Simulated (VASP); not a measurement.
Write the native input for VASP 6.6.1 that does the following.

```yaml
Task: single point
Functional: PBE
Potentials_or_basis: VASP PAW PBE potentials, release 64 (Be, S, O)
Cutoff: 600 eV
k_mesh: 6 × 4 × 2
Occupations: gaussian, width 0.1 eV
Spin: collinear spin, ferromagnetic start
Starting_moments: "[0.0, 0.0, 0.0, 0.0, 1.0, 1.0] μB"
Dipole_correction: no
Further_INCAR_settings: ALGO = Normal; EDIFF = 1e-06; NBANDS = 27
```

The structure of BeSO lies in POSCAR:

```
BeSO
1.0
    2.6434131370      0.0000000000      0.0000000000
    0.0005773262      4.6778541424      0.0000000000
   -0.0957083122     -0.3470391593      8.8845140696
Be S O
2 2 2
Direct
    0.0808810565      0.9948948275      0.1705071453
    0.5808599405      0.4956392698      0.1708325563
    0.5911900485      0.7527456849      0.7325698102
    0.5854204801      0.4273174062      0.5849288612
    0.0808128448      0.6648123274      0.1706838343
    0.5808356296      0.1645904841      0.1704796926
```

These files were run (other wordings do the same):

INCAR

```
  ALGO = Normal
  EDIFF = 1E-6
  ENCUT = 600
  GGA = PE
  GGA_COMPAT = False
  ISIF = 2
  ISMEAR = 0
  ISPIN = 2
  LASPH = True
  LCHARG = False
  LORBIT = 11
  LREAL = False
  LWAVE = False
  MAGMOM = 0 0 0 0 1 1
  NBANDS = 27
  NELM = 200
  PREC = Accurate
  SIGMA = 0.1
```

KPOINTS

```
k-points
0
Gamma
  6 4 2
```

Potentials or basis: VASP PAW PBE potentials, release 64 (Be, S, O).

Command:

```console
$ cat potpaw_PBE.64/Be/POTCAR potpaw_PBE.64/S/POTCAR potpaw_PBE.64/O/POTCAR > POTCAR
$ mpirun -np 1 vasp_std > vasp.out
```

It gave:

* Pressure: -0.3 GPa
* Largest force: 0.203 eV/Å
* Net moment: -0.12 μB per cell
* Site moments: Be +0.00; S -0.04; O -0.00 μB
* Valence electrons inside the program's atomic spheres: Be 1.39; S 3.59; O 5.21

Caveat: the k points lie up to 0.40 Å⁻¹ apart.

Wall time 4.2 min on 1 thread of Oxide Virtual Turin-like Processor (shared host), peak memory 0.35 GiB.
